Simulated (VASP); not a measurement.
Set up this calculation in VASP 6.6.1, as the native input.

- Task: single point
- Functional: PBEsol
- Potentials or basis: VASP PAW PBE potentials, release 64 (Ge_d)
- Cutoff: 520 eV
- k mesh: 24 × 24 × 22
- Occupations: gaussian, width 0.15 eV
- Spin: no spin polarisation
- Dipole correction: no
- Further INCAR settings: ALGO = Fast; EDIFF = 1e-07; NBANDS = 13

The structure of Ge lies in POSCAR:

```
Ge
1.0
    1.3826056148     -2.4817087228      0.0000000000
    1.3826056148      2.4817087228      0.0000000000
    0.0000000000      0.0000000000      2.6427277819
Ge
1
Direct
    0.5000000000      0.5000000000      0.0000000000
```

This cell differs from its parent crystal: strain -0.0150 x Voigt [0, 1, 0, 0, 0, 0].

One way to write it, as run:

INCAR

```
SYSTEM = Ge
PREC = Accurate
ENCUT = 520
EDIFF = 1E-7
ISMEAR = 0
SIGMA = 0.15
LREAL = .False.
LASPH = .True.
NELM = 80
ALGO = Fast
ISIF = 2
LWAVE = .False.
LCHARG = .False.
GGA = PS
NBANDS = 13
```

KPOINTS

```
regular mesh
0
Gamma
  24 24 22
  0 0 0
```

Potentials or basis: VASP PAW PBE potentials, release 64 (Ge_d).

Launch:

```bash
$ cat potpaw_PBE.64/Ge_d/POTCAR > POTCAR
$ mpirun -np 1 vasp_std > vasp.out
```

It gave:

```
Pressure               : 1.4 GPa
Band gap on the k mesh : zero (bands 7 and 8 overlap by 10.64 eV)
```

Caveat: the cell differs from its parent crystal (strain -0.0150 x Voigt [0, 1, 0, 0, 0, 0]); the PAW data sets were made with another functional, which shifts forces and pressure a little.

It took 5 min on 1 thread of AMD EPYC 9755 128-Core Processor, with other jobs on the host, peak memory 0.45 GiB.
